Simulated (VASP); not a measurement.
**MgSe: single point with r2SCAN**

The system is MgSe.

```
Mg Se
1.0
     0.00000    2.97354    2.97354
     2.97354    0.00000    2.97354
     2.97354    2.97354    0.00000
Mg Se
1 1
Direct
  0.00000 0.00000 0.00000
  0.25000 0.25000 0.25000
```

```json
{
 "Program": "VASP 6.6.1",
 "Task": "single point",
 "Functional": "r2SCAN",
 "Potentials or basis": "VASP PAW PBE potentials, release 64 (Mg, Se)",
 "Cutoff": "660 eV",
 "k mesh": "8 × 8 × 8",
 "Occupations": "gaussian, width 0.01 eV",
 "Spin": "no spin polarisation"
}
```

- Pressure: -0.2 GPa
- Band gap on the k mesh: 3.32 eV, direct

Levels at points of the mesh, in eV from the valence-band top:
| k point | band 2 | band 3 | band 4 | band 5 | band 6 | band 7 |
| --- | --- | --- | --- | --- | --- | --- |
| (0.00, 0.00, 0.00) | 0.00 | 0.00 | 0.00 | 3.32 | 7.77 | 7.77 |
| (0.50, 0.00, 0.00) | -3.21 | -0.37 | -0.37 | 4.90 | 7.52 | 7.52 |
| (0.50, 0.50, 0.00) | -2.92 | -1.12 | -1.12 | 3.88 | 5.51 | 11.64 |

Wall time 45 s on 1 thread of Intel(R) Xeon(R) 6975P-C (Granite Rapids), on a shared host, peak memory 0.22 GiB.

Caveat: the PAW data sets were made with another functional, which shifts forces and pressure a little. r2SCAN opens gaps a little over a GGA but as a rule still falls short of measured ones.
